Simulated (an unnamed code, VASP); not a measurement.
SiSe4 in VASP and in the unnamed code

```
Si Se
1.0
     3.74034   -4.31590    0.00000
     3.74034    4.31590    0.00000
     0.00000    0.00000    3.38277
Si Se
1 4
Cartesian
  0.0000 0.0000 0.0000
  5.7198 0.0000 1.6914
  1.7609 0.0000 1.6914
  3.7403 -1.9155 0.0000
  3.7403 1.9155 0.0000
```

Change from the starting cell: species swapped into the OsCl4 type (Cmmm, No. 65).

Alike in both runs: functional PBE; k mesh 8 × 8 × 12; occupations gaussian, width 0.1 eV; no spin polarisation.

The unnamed code relaxed the structure, and its values are those at the end. VASP's run is a single point on that final structure, the one shown.

|  | VASP | unnamed code |
| --- | --- | --- |
| version | VASP 6.6.1 | unnamed code |
| potentials or method | VASP PAW PBE potentials, release 64 (Si, Se) | scalar-relativistic, plane waves, PAW |
| plane-wave cutoff (eV) | 520 | 420 |
| valence electrons in the cell | 28 | 68 |

VASP gave:

* gap on the k mesh at the Fermi level (eV): none
* pressure (GPa): 0.1
* rms of the force components (eV/Å): 0.007

Q: Which values does the unnamed code return?

A: gap on the k mesh at the Fermi level (eV): none; pressure (GPa): 0.0; rms of the force components (eV/Å): 0.002.

A gap of «none» marks a metal or a gap that the smearing closes. VASP's potentials hold 28 valence electrons a cell and the unnamed code's 68, so a difference there can come from the potentials and not from the codes.

Time and hardware:

|  | VASP | unnamed code |
| --- | --- | --- |
| wall time | not given | 193 s |
| run on | 1 core | 1 thread |
| processor | virtual AMD Turin | Intel Xeon at 2.7 GHz |
| launch command | `mpirun -np 1 vasp_std > vasp.out` | `dft run input.yaml --threads 1 --pin off --max-ram 2560MiB --backend cpu --events-out ev --progress --plain --runs-dir out` |

Each time is that of a single run on a host shared with other jobs, which can slow it. The unnamed code's time covers its whole relaxation, of 6 steps. The unnamed code was a development build. These times show the scale of the cost.
